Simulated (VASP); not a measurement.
Write the native input for VASP 6.6.1 that does the following.

- Task: relaxation of cell and atoms
- Functional: PBEsol
- Potentials or basis: VASP PAW PBE potentials, release 64 (Ge_d, Ga_d)
- Cutoff: 500 eV
- k mesh: 8 × 8 × 8
- Occupations: fermi-dirac, width 0.05 eV
- Spin: no spin polarisation
- Target pressure: 20 GPa
- Dipole correction: no
- Further INCAR settings: ALGO = Normal; EDIFF = 1e-07; IBRION = 2; EDIFFG = -0.02; NSW = 80; ISIF = 3

The structure of GaGe lies in POSCAR:

```
GaGe
1.0
    0.0000000000      2.8978440000      2.8978440000
    2.8978440000      0.0000000000      2.8978440000
    2.8978440000      2.8978440000      0.0000000000
Ge Ga
1 1
Direct
    0.0000000000      0.0000000000      0.0000000000
    0.2500000000      0.2500000000      0.2500000000
```

The input as run:

INCAR

```
SYSTEM = GaGe
PREC = Accurate
ENCUT = 500
EDIFF = 1E-7
ISMEAR = -1
SIGMA = 0.05
LREAL = .FALSE.
LASPH = .TRUE.
NELM = 120
ALGO = Normal
ISIF = 3
LWAVE = .FALSE.
LCHARG = .FALSE.
GGA = PS
IBRION = 2
NSW = 80
EDIFFG = -0.02
PSTRESS = 200.0
GGA_COMPAT = .FALSE.
NELMIN = 4
```

KPOINTS

```
Automatic mesh
0
G
  8 8 8
  0 0 0
```

Potentials or basis: VASP PAW PBE potentials, release 64 (Ge_d, Ga_d).

Command:

```console
$ cat potpaw_PBE.64/Ge_d/POTCAR potpaw_PBE.64/Ga_d/POTCAR > POTCAR
$ mpirun -np 1 vasp_std > vasp.out
```

Results of the run:

```yaml
Relaxed_volume: 18.61 Å³/atom
Relaxed_cell: a = 3.748 Å, b = 3.748 Å, c = 3.748 Å, α = 60.00°, β = 60.00°, γ = 60.00°
Space_group_after_relaxing_to_0.1_Å: F-43m (No. 216)
Energy_change_on_relaxing_the_run_minimises_the_enthalpy: +224.8 meV/atom
Ionic_steps: 5
Pressure_after_relaxing: 20.2 GPa
Band_gap_on_the_k_mesh: zero (an odd number of electrons rules out a gap without spin polarisation)
```

Caveat: the cell is relaxed towards a set pressure, so the run minimises the enthalpy, not the energy; the volume moved by over 15 % at a fixed basis, so the end points are rough; the PAW data sets were made with another functional, which shifts forces and pressure a little; an odd number of electrons without spin polarisation forces a metal; a magnetic or distorted state may lie lower.

Wall time 110 s on 1 thread of Intel Xeon 8481C (shared host), peak memory 0.19 GiB.
